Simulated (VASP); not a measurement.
# CoW30 (a cell with a defect) in VASP: single point with PBE

Aim: the single point of CoW30 (a cell with a defect) with PBE.

Everything below comes from runs of VASP 6.6.1. Logs are shortened: lines on timing, memory, paths and dates and some standing lists are left out, and cuts for length are marked.

### 1 The cell of the first run

The cell holds a defect, 31 atoms: a = 9.006 Å, b = 9.006 Å, c = 9.006 Å, α = 60.00°, β = 60.00°, γ = 60.00°.

### 2 Single point, PBE, collinear spin, ferromagnetic start

File INCAR:

```
SYSTEM = CoW30
  PREC = Accurate
  ENCUT = 520
  EDIFF = 1E-6
  ISMEAR = 1
  SIGMA = 0.1
  LREAL = Auto
  LASPH = .TRUE.
  NELM = 200
  ALGO = Normal
  ISIF = 2
  LWAVE = .FALSE.
  LCHARG = .FALSE.
  ISPIN = 2
  MAGMOM = 0 0 0 0 0 0 0 0 0 0 0 0 0 0 0 0 0 0 0 0 0 0 0 0 0 0 0 0 0 0 1.5
  LORBIT = 11
  LMAXMIX = 4
  GGA = PE
  NBANDS = 240
  GGA_COMPAT = .FALSE.
```

File KPOINTS:

```
regular mesh
0
G
  1 1 1
  0 0 0
```

File POSCAR:

```
CoW30
1.0
    0.0000000000      6.3684112200      6.3684112200
    6.3684112200      0.0000000000      6.3684112200
    6.3684112200      6.3684112200      0.0000000000
W Co
30 1
Direct
   -0.0007548193     -0.0002625459     -0.0024106484
    0.1243765474      0.1247557629      0.1225762554
    0.2497038029      0.2500522414      0.2478586017
   -0.0022421605     -0.0017836474      0.5044881508
    0.1263973026      0.1268657083      0.6213653395
    0.2539259706      0.2543538638      0.7399647788
    0.3773027396      0.3777441369      0.8676076040
   -0.0022578630      0.5066893278     -0.0039670805
    0.1263982447      0.6235220784      0.1246785065
    0.2539395532      0.7421263070      0.2521780464
    0.3773323388      0.8697964545      0.3755587410
    0.0127802677      0.4957902200      0.4935984646
    0.1280100282      0.6238767194      0.6216689474
    0.2478466678      0.7522608598      0.7500609391
    0.3727948648      0.8765870807      0.8744374080
    0.5063255008     -0.0018315400     -0.0040184277
    0.6230890034      0.1268817248      0.1246701842
    0.7416873435      0.2543502522      0.2521663480
    0.8693410819      0.3777037030      0.3755548154
    0.4953821120      0.0131538302      0.4936452580
    0.6233930038      0.1284196280      0.6216919516
    0.7518203261      0.2482848462      0.7500548936
    0.8762292206      0.3732089399      0.8744317551
    0.4953975789      0.4958271994      0.0109638806
    0.6234141237      0.6238776616      0.1262543313
    0.7518099624      0.7522265498      0.2461180577
    0.8762059024      0.8766140105      0.3710097257
    0.6264701449      0.6268193686      0.6246450429
    0.7509521347      0.7512870691      0.7490796111
    0.8758435671      0.8762811959      0.8740902256
    0.5005298637      0.5011634597      0.4990469193
```

Potentials or basis: VASP PAW PBE potentials, release 64 (W_sv, Co).

Run with:

```sh
$ cat potpaw_PBE.64/W_sv/POTCAR potpaw_PBE.64/Co/POTCAR > POTCAR
$ mpirun -np 1 vasp_gam > vasp.out
```

OUTCAR:

```text
SYSTEM = CoW30
   PREC = Accurate
   ENCUT = 520
   EDIFF = 1E-6
   ISMEAR = 1
   LREAL = Auto
   LASPH = .TRUE.
   NELM = 200
   ISIF = 2
   ISPIN = 2
   LORBIT = 11
   GGA = PE

 ion  position               nearest neighbor table
   1  0.999  1.000  0.998-  30 2.72  27 2.75  23 2.75  15 2.75   2 2.76  17 2.77   9 2.77   5 2.77
                            26 3.15  22 3.15  14 3.15  18 3.24  10 3.24   6 3.24
   2  0.124  0.125  0.123-   1 2.76   3 2.76   4 2.81   8 2.81  16 2.81   6 2.81  10 2.81  18 2.81
                            23 3.16  15 3.16  27 3.16   7 3.22  19 3.22  11 3.22
   3  0.250  0.250  0.248-  17 2.75   9 2.75   5 2.75   2 2.76   7 2.80  11 2.80  19 2.80  20 3.13
                            24 3.13  12 3.13  16 3.21   4 3.21   8 3.21
   4  0.998  0.998  0.504-  30 2.72   5 2.75  13 2.75  21 2.75  27 2.77  19 2.79  11 2.79   2 2.81
                            29 3.14  22 3.16  14 3.16   3 3.21  18 3.24  10 3.24
   5  0.126  0.127  0.621-  12 2.71  20 2.71   3 2.75   6 2.75   4 2.75  22 2.75  14 2.75   1 2.77
                            23 3.18  15 3.18  30 3.19  19 3.20  11 3.20
   6  0.254  0.254  0.740-  21 2.72  13 2.72   5 2.75   7 2.75  23 2.78  15 2.78   2 2.81  12 3.10
                            20 3.10  31 3.14   8 3.24  16 3.24   1 3.24
   7  0.377  0.378  0.868-  31 2.71   6 2.75  14 2.75  22 2.75   8 2.79  16 2.79  24 2.79   3 2.80
                            13 3.15  21 3.15  28 3.17  17 3.20   9 3.20   2 3.22
   8  0.998  0.507  0.996-  30 2.72   9 2.75  25 2.75  13 2.75  23 2.77  19 2.79   7 2.79   2 2.81
                            29 3.14  26 3.16  14 3.16   3 3.21  18 3.24   6 3.24
   9  0.126  0.624  0.125-  12 2.71  24 2.71   3 2.75  10 2.75   8 2.75  26 2.75  14 2.75   1 2.77
[... 31 lines left out ...]
  25  0.623  0.624  0.126-  10 2.72  18 2.72  24 2.73  31 2.74  16 2.75   8 2.75  26 2.77  29 2.77
                            11 3.15  19 3.15  15 3.20  23 3.20  30 3.21
  26  0.752  0.752  0.246-  30 2.74  27 2.75  11 2.75  19 2.75   9 2.75  17 2.76  25 2.77  28 2.78
                             1 3.15  16 3.16   8 3.16  31 3.20  12 3.24  20 3.24
  27  0.876  0.877  0.371-   1 2.75  26 2.75   4 2.77  10 2.78  18 2.78  29 2.78  20 2.80  12 2.80
                             2 3.16   9 3.18  17 3.18  28 3.18  13 3.20  21 3.20
  28  0.626  0.627  0.625-  29 2.75  31 2.77  26 2.78  22 2.78  14 2.78  12 2.84  24 2.84  20 2.84
                            19 3.17  11 3.17   7 3.17  27 3.18  23 3.18  15 3.18
  29  0.751  0.751  0.749-  28 2.75  30 2.76  13 2.77  21 2.77  25 2.77  27 2.78  23 2.78  15 2.78
                             4 3.14   8 3.14  16 3.14  12 3.25  20 3.25  24 3.25
  30  0.876  0.876  0.874-  16 2.72   8 2.72   4 2.72   1 2.72  14 2.74  22 2.74  26 2.74  29 2.76
                             5 3.19   9 3.19  17 3.19  13 3.21  25 3.21  21 3.22
  31  0.501  0.501  0.499-   7 2.71  11 2.71  19 2.71  13 2.74  21 2.74  25 2.74  28 2.77   6 3.14
                            10 3.14  18 3.14  14 3.20  22 3.20  26 3.20

  LATTYP: Found a face centered cubic cell.
 ALAT       =    12.7368224400

  Lattice vectors:

 A1 = (   0.0000000000,   6.3684112200,   6.3684112200)
 A2 = (   6.3684112200,   0.0000000000,   6.3684112200)
 A3 = (   6.3684112200,   6.3684112200,   0.0000000000)

Analysis of symmetry for initial positions (statically):
=====================================================================
 Subroutine PRICEL returns:
 Original cell was already a primitive cell.

 Routine SETGRP: Setting up the symmetry group for a
 face centered cubic supercell.

 Subroutine GETGRP returns: Found  1 space group operations
 (whereof  1 operations were pure point group operations)
 out of a pool of 48 trial point group operations.

The static configuration has the point symmetry C_1 .

Analysis of symmetry for dynamics (positions and initial velocities):
=====================================================================
 Subroutine PRICEL returns:
 Original cell was already a primitive cell.

 Routine SETGRP: Setting up the symmetry group for a
 face centered cubic supercell.

 Subroutine GETGRP returns: Found  1 space group operations
 (whereof  1 operations were pure point group operations)
 out of a pool of 48 trial point group operations.

The dynamic configuration has the point symmetry C_1 .

Analysis of structural, dynamic, and magnetic symmetry:
=====================================================================
 Subroutine PRICEL returns:
 Original cell was already a primitive cell.

 Routine SETGRP: Setting up the symmetry group for a
 face centered cubic supercell.

 Subroutine GETGRP returns: Found  1 space group operations
 (whereof  1 operations were pure point group operations)
 out of a pool of 48 trial point group operations.

The overall configuration has the point symmetry C_1 .

 Subroutine INISYM returns: Found  1 space group operations
 (whereof  1 operations are pure point group operations),
 and found     1 'primitive' translations

----------------------------------------------------------------------------------------
[... 130 lines left out ...]
   NSW    =      0    number of steps for IOM
   IBRION =     -1    ionic relax: 0-MD 1-quasi-New 2-CG
   NFREE  =      0    steps in history (QN), initial steepest desc. (CG)
   ISIF   =      2    stress and relaxation
   ISYM   =      2    0-nonsym 1-usesym 2-fastsym
   POTIM  = 0.5000    time-step for ionic-motion
   TEBEG  =    0.0;   TEEND  =   0.0 temperature during run
   PSTRESS=    0.0 pullay stress
   NELECT =     429.0000    total number of electrons
   NUPDOWN=      -1.0000    fix difference up-down
   EMIN   =  10.00;   EMAX   =-10.00  energy-range for DOS
   EFERMI =   0.00;   METHOD = LEGACY
   ISMEAR =     1;   SIGMA  =   0.10  broadening in eV -4-tet -1-fermi 0-gaus
   EFERMI_NEDOS =   21; number of points for ismear=-14 and -15
   IALGO  =     38    algorithm
   IMIX   =      4    mixing-type and parameters
     AMIX     =   0.40;   BMIX     =  1.00
     AMIX_MAG =   1.60;   BMIX_MAG =  1.00
  volume/ion in A,a.u.               =      16.66       112.45
  Fermi-wavevector in a.u.,A,eV,Ry     =   1.538814  2.907937 32.217901  2.367949
  Thomas-Fermi vector in A             =   2.645130
   LORBIT       =     11    0 simple, 1 ext, 2 COOP (PROOUT), +10 PAW based schemes
   GGA     = PE    functional components
   LHFCALC =     F    Hartree Fock is set to
   AEXX    =    0.0000 exact exchange contribution
   IVDW    =     0    specifies the selected vdW correction
   LEPSILON=     F    determine dielectric tensor
   LRPA    =     F    only Hartree local field effects (RPA)
 spin polarized calculation
 Methfessel and Paxton  Order N= 1 SIGMA  =   0.10
  energy-cutoff  :      520.00
  volume of cell :      516.56
 maximum number of plane-waves:      6926
 NGX is ok and might be reduce to    70
   NGX = 33   NGY = 33   NGZ = 33

 number of electron     429.0000007 magnetization       0.0917797

 number of electron     429.0000004 magnetization      -2.9410676

 Free energy of the ion-electron system (eV)
  ---------------------------------------------------
  ext. energy  EPLUGINS =         0.00000000
  ---------------------------------------------------
  free energy    TOTEN  =      -399.34352806 eV

  energy without entropy =     -399.34761756  energy(sigma->0) =     -399.34489123

 E-fermi :  10.8298     XC(G=0): -13.2198

 val. band max:       10.7562007488   @ k =   0.0000   0.0000   0.0000
 cond. band min:      10.8983057860   @ k =   0.0000   0.0000   0.0000
 fundamental gap:      0.1421050371
 Fermi energy:        10.8297844279

 spin component 1

 k-point     1 :       0.0000    0.0000    0.0000
  band No.  band energies     occupation
      1     -63.5931      1.00000
      2     -63.4615      1.00000
      3     -63.4283      1.00000
      4     -63.4027      1.00000
      5     -63.4027      1.00000
      6     -63.3967      1.00000
[... 218 lines left out ...]
    225      11.6518     -0.00000
    226      11.6521     -0.00000
 Fermi energy:        10.8297844279

 spin component 2

 k-point     1 :       0.0000    0.0000    0.0000
  band No.  band energies     occupation
      1     -63.6220      1.00000
      2     -63.4695      1.00000
      3     -63.4355      1.00000
      4     -63.4189      1.00000
      5     -63.4189      1.00000
      6     -63.4094      1.00000
[... 218 lines left out ...]
    225      11.5215     -0.00000
    226      11.5219     -0.00000
 [bands above 226 left out]

------------------------ aborting loop because EDIFF is reached ----------------------------------------

  FORCE on cell =-STRESS in cart. coord.  units (eV):
  Direction    XX          YY          ZZ          XY          YZ          ZX
  --------------------------------------------------------------------------------------
  -------------------------------------------------------------------------------------
  Total      -49.4269865    -49.4269781    -49.4214398     -0.3669202     -0.3622350     -0.3611140
  in kB     -153.3032715   -153.3032454   -153.2860678     -1.1380438     -1.1235119     -1.1200352
  external PRESSURE =    -153.2975283 kB  Pullay stress =       0.0000000 kB

 VOLUME and BASIS-vectors are now :
 -----------------------------------------------------------------------------
  energy-cutoff  :      520.00
  volume of cell :      516.56
      direct lattice vectors                 reciprocal lattice vectors
     0.000000000  6.368411220  6.368411220    -0.078512518  0.078512518  0.078512518
     6.368411220  0.000000000  6.368411220     0.078512518 -0.078512518  0.078512518
     6.368411220  6.368411220  0.000000000     0.078512518  0.078512518 -0.078512518

 POSITION                                       TOTAL-FORCE (eV/Angst)
 -----------------------------------------------------------------------------------
     12.71980     12.71666     12.73034         0.006772      0.012504      0.014609
      1.57511      1.57270      1.58658         0.000436     -0.000105     -0.000547
      3.17090      3.16868      3.18265         0.001189     -0.005143     -0.005460
      9.56984      9.56692     12.71118        -0.008618     -0.006134     -0.006395
      4.76504      4.76206      1.61288         0.002716      0.007341     -0.000151
      6.33223      6.32950      3.23694        -0.005915     -0.005607      0.012946
[... 23 lines left out ...]
     11.14708     11.14430     11.15825         0.013497      0.014199      0.014653
      6.36975      6.36572      6.37919        -0.003228      0.002553      0.004828
 -----------------------------------------------------------------------------------
    total drift:                                0.004389      0.003487     -0.004670

  FREE ENERGIE OF THE ION-ELECTRON SYSTEM (eV)
  ---------------------------------------------------
  free  energy   TOTEN  =      -399.3435280633 eV

  energy  without entropy=     -399.3476175610  energy(sigma->0) =     -399.34489123

 total charge

# of ion       s       p       d       tot
------------------------------------------
    1        2.398   6.251   3.454  12.104
    2        2.383   6.248   3.378  12.009
    3        2.389   6.201   3.458  12.048
    4        2.392   6.240   3.456  12.088
    5        2.410   6.238   3.489  12.137
    6        2.395   6.209   3.441  12.045
[... 23 lines left out ...]
   30        2.412   6.248   3.472  12.131
   31        0.434   0.381   7.250   8.066
--------------------------------------------------
tot         72.273 187.285 110.691 370.249

 magnetization (x)

# of ion       s       p       d       tot
------------------------------------------
    1        0.000  -0.007   0.018   0.011
    2        0.000  -0.010  -0.009  -0.018
    3       -0.001  -0.001  -0.085  -0.088
    4        0.001  -0.002  -0.005  -0.006
    5       -0.000  -0.001  -0.029  -0.030
    6       -0.002  -0.002  -0.025  -0.029
[... 23 lines left out ...]
   30       -0.001   0.001  -0.065  -0.066
   31       -0.008  -0.015  -1.609  -1.632
--------------------------------------------------
tot         -0.032  -0.075  -2.614  -2.721
```

Run time: 41 min. Hardware: 1 thread of Intel Xeon 8259CL, shared host; peak memory 1 GiB.

What came out:

* Free energy: -399.3435 eV
* Pressure: -15.3 GPa
* Largest force: 0.024 eV/Å
* Net moment: -2.94 μB per cell
* Site moments: W +0.01, -0.02, -0.09, -0.01, -0.03, -0.08, -0.07, -0.04, -0.12, -0.00 (each value once); Co -1.63 μB
* Valence electrons inside the program's atomic spheres: W 12.10, 12.01, 12.05, 12.09, 12.14, 12.04, 12.03, 12.11, 12.07, 11.98, 12.08, 12.13 (each value once); Co 8.07

Forces on the atoms (eV/Å):
```
W    0.007  0.013  0.015
W    0.000  0.000 -0.001
W    0.001 -0.005 -0.005
W   -0.009 -0.006 -0.006
W    0.003  0.007  0.000
W   -0.006 -0.006  0.013
W   -0.001 -0.001 -0.001
W   -0.011 -0.003 -0.007
W    0.004  0.000  0.009
W   -0.006  0.012 -0.006
W   -0.002 -0.003 -0.003
W   -0.013  0.006  0.006
W    0.010  0.003  0.002
W   -0.007  0.002  0.001
W    0.001 -0.001  0.001
W   -0.001 -0.012 -0.012
W   -0.004  0.006  0.004
W    0.016 -0.005 -0.005
W    0.000 -0.002  0.000
W    0.006 -0.015  0.006
W    0.001  0.011  0.007
W    0.002 -0.007  0.002
W   -0.001 -0.003 -0.003
W    0.006  0.005 -0.016
W    0.002  0.006  0.008
W    0.001  0.001 -0.004
W    0.003  0.001 -0.004
W   -0.007 -0.009 -0.010
W   -0.005 -0.010 -0.012
W    0.013  0.014  0.015
Co  -0.003  0.003  0.005
```

Levels at points of the mesh, in eV from the Fermi level:
Spin up:
| k point | band 209 | band 210 | band 211 | band 212 | band 213 | band 214 | band 215 | band 216 | band 217 | band 218 |
| --- | --- | --- | --- | --- | --- | --- | --- | --- | --- | --- |
| (0.00, 0.00, 0.00) | -0.67 | -0.67 | -0.61 | -0.60 | -0.60 | 0.07 | 0.20 | 0.20 | 0.30 | 0.30 |
Spin down:
| k point | band 214 | band 215 | band 216 | band 217 | band 218 | band 219 |
| --- | --- | --- | --- | --- | --- | --- |
| (0.00, 0.00, 0.00) | -0.61 | -0.61 | -0.07 | 0.27 | 0.27 | 0.43 |

Caveat: the k points lie up to 0.85 Å⁻¹ apart, too coarse for converged energies, forces and pressures; spin-orbit coupling is left out, which moves the levels of the heavy elements.
